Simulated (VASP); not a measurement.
# SiW6 in VASP: a series of runs, part 2 of 2

VASP 6.6.1. The steps go on from the part before.

**4. Single point, PBE+D3(BJ)**

Contents of INCAR:

```
SYSTEM = SiW6
PREC = Accurate
ENCUT = 520
EDIFF = 1E-6
ISMEAR = 0
SIGMA = 0.1
LREAL = .False.
LASPH = .True.
NELM = 100
ALGO = Normal
ISIF = 2
LWAVE = .False.
LCHARG = .True.
LDIPOL = .True.
IDIPOL = 3
DIPOL = 0.5 0.5 0.318
GGA = PE
IVDW = 12
LELF = .True.
LVHAR = .True.
LVACPOTAV = .True.
NBANDS = 53
```

Contents of KPOINTS:

```
Automatic mesh
0
Gamma
  6 6 1
  0 0 0
```

Contents of POSCAR:

```
SiW6
1.0
    4.4682526257      0.0000000000      0.0000000000
   -2.2341263128      3.8696202844      0.0000000000
    0.0000000000      0.0000000000     21.6259061357
W Si
6 1
Direct
    0.6666666667      0.3333333333      0.1849633479
    0.3333333333      0.6666666667      0.2271386095
    0.0000000000      0.0000000000      0.2693138710
    0.6666666667      0.3333333333      0.3085097946
    0.3333333333      0.6666666667      0.3483008428
    0.0000000000      0.0000000000      0.3849968683
    0.2222222222      0.1111111111      0.5005989607
```

Potentials or basis: VASP PAW PBE potentials, release 64 (W_sv, Si).

On the command line:

```
> cat potpaw_PBE.64/W_sv/POTCAR potpaw_PBE.64/Si/POTCAR > POTCAR
> mpirun -np 1 vasp_std > vasp.out
```

OUTCAR:

```text
SYSTEM = SiW6
   PREC = Accurate
   ENCUT = 520
   EDIFF = 1E-6
   ISMEAR = 0
   LREAL = .False.
   LASPH = .True.
   NELM = 100
   ISIF = 2
   GGA = PE
   IVDW = 12
 IVDW          = 12

 ion  position               nearest neighbor table
   1  0.667  0.333  0.185-   4 2.67   2 2.74   2 2.74   2 2.74   3 3.16   3 3.16   3 3.16
   2  0.333  0.667  0.227-   5 2.62   3 2.74   3 2.74   3 2.74   1 2.74   1 2.74   1 2.74   4 3.12
[... 942 lines left out ...]
  -------------------------------------------------------------------------------------
  Total      -7.41155    -7.60970    -5.16751     0.17160     0.03910     0.06772
  in kB     -31.75699   -32.60600   -22.14174     0.73527     0.16752     0.29015
  external pressure =      -28.83 kB  Pullay stress =        0.00 kB

 VOLUME and BASIS-vectors are now :
 -----------------------------------------------------------------------------
  energy-cutoff  :      520.00
  volume of cell :      373.92
      direct lattice vectors                 reciprocal lattice vectors
     4.468252626  0.000000000  0.000000000     0.223801133  0.129211644  0.000000000
    -2.234126313  3.869620284  0.000000000     0.000000000  0.258423289  0.000000000
     0.000000000  0.000000000 21.625906136     0.000000000  0.000000000  0.046240837

 POSITION                                       TOTAL-FORCE (eV/Angst)
 -----------------------------------------------------------------------------------
      2.23413      1.28987      4.00000         0.031837      0.018381      2.056031
     -0.00000      2.57975      4.91208        -0.100552     -0.058054     -0.589894
      0.00000      0.00000      5.82416         0.246719      0.142443     -2.419345
      2.23413      1.28987      6.67180        -0.048377     -0.027930     -0.177600
     -0.00000      2.57975      7.53232        -0.220110     -0.127081      0.880112
      0.00000      0.00000      8.32591         0.000606      0.000350      1.786394
      0.74471      0.42996     10.82591         0.089877      0.051891     -1.535698
 -----------------------------------------------------------------------------------
    total drift:                               -0.000027     -0.000016     -0.000781

  FREE ENERGIE OF THE ION-ELECTRON SYSTEM (eV)
  ---------------------------------------------------
  free  energy   TOTEN  =       -76.1585521057 eV

  energy  without entropy=      -76.1227632874  energy(sigma->0) =      -76.14065770

 vacuum level on the upper side and lower side of the slab         5.111         4.127
```

stdout:

```text
POSCAR found type information on POSCAR W Si
 POSCAR found :  2 types and       7 ions
 scaLAPACK will be used
 LDA part: xc-table for (Slater+PW92), standard interpolation
 POSCAR, INCAR and KPOINTS ok, starting setup
 FFT: planning ... GRIDC
 FFT: planning ... GRID_SOFT
 FFT: planning ... GRID
 WAVECAR not read
 entering main loop
 -----------------------------------------------------------------------------
|                                                                             |
|           W    W    AA    RRRRR   N    N  II  N    N   GGGG   !!!           |
|           W    W   A  A   R    R  NN   N  II  NN   N  G    G  !!!           |
|           W    W  A    A  R    R  N N  N  II  N N  N  G       !!!           |
|           W WW W  AAAAAA  RRRRR   N  N N  II  N  N N  G  GGG   !            |
|           WW  WW  A    A  R   R   N   NN  II  N   NN  G    G                |
|           W    W  A    A  R    R  N    N  II  N    N   GGGG   !!!           |
|                                                                             |
|     Did not find any points to average over, which means that no vacuum     |
|     field-free region was found. Please increase the size of  your cell     |
|     in the dimension of the dipole correction to obtain accurate            |
|     workfunction values.                                                    |
|                                                                             |
 -----------------------------------------------------------------------------
```

Wall time 10 min (1 thread of Intel Xeon Platinum 8259CL at 2.50GHz (Skylake/Cascade Lake), shared host); peak memory 0.58 GiB.

What came out:

| Property | Result |
| --- | --- |
| Free energy | -76.1586 eV |
| Largest force | 2.436 eV/Å |
| Band gap on the k mesh | zero (bands 44 and 45 overlap by 0.23 eV) |
| Dispersion energy per atom | -0.408 eV |

Forces in eV/Å, atoms in the order of the input:
```
W    0.032  0.018  2.056
W   -0.101 -0.058 -0.590
W    0.247  0.142 -2.419
W   -0.048 -0.028 -0.178
W   -0.220 -0.127  0.880
W    0.001  0.000  1.786
Si   0.090  0.052 -1.536
```

Levels at points of the mesh, in eV from the Fermi level:
```
           k point  band 42  band 43  band 44  band 45  band 46  band 47
(0.00, 0.00, 0.00)    -1.08    -1.07    -0.41     0.75     0.86     1.28
(0.50, 0.00, 0.00)    -0.81    -0.26    -0.01     0.24     0.29     0.74
(0.00, 0.50, 0.00)    -0.76    -0.20     0.04     0.27     0.30     0.66
```

Caveat: spin-orbit coupling is left out, which moves the levels of the heavy elements.

**5. The runs side by side**

```tsv
cell	gap on the mesh (eV)	largest force (eV/Å)
as given, atomic positions A	none	2.18
as given, atomic positions B	none	2.39
as given, atomic positions C	none	2.44
```

Alike in all rows: task single point; level PBE+D3(BJ); potentials or basis VASP PAW PBE potentials, release 64 (W_sv, Si); no spin polarisation; k mesh 6 × 6 × 1; cutoff (eV) 520; smearing gaussian 0.1 eV.

Caveats: spin-orbit coupling is left out, which moves the levels of the heavy elements.

Absolute energies hang on the potentials; compare differences alone.
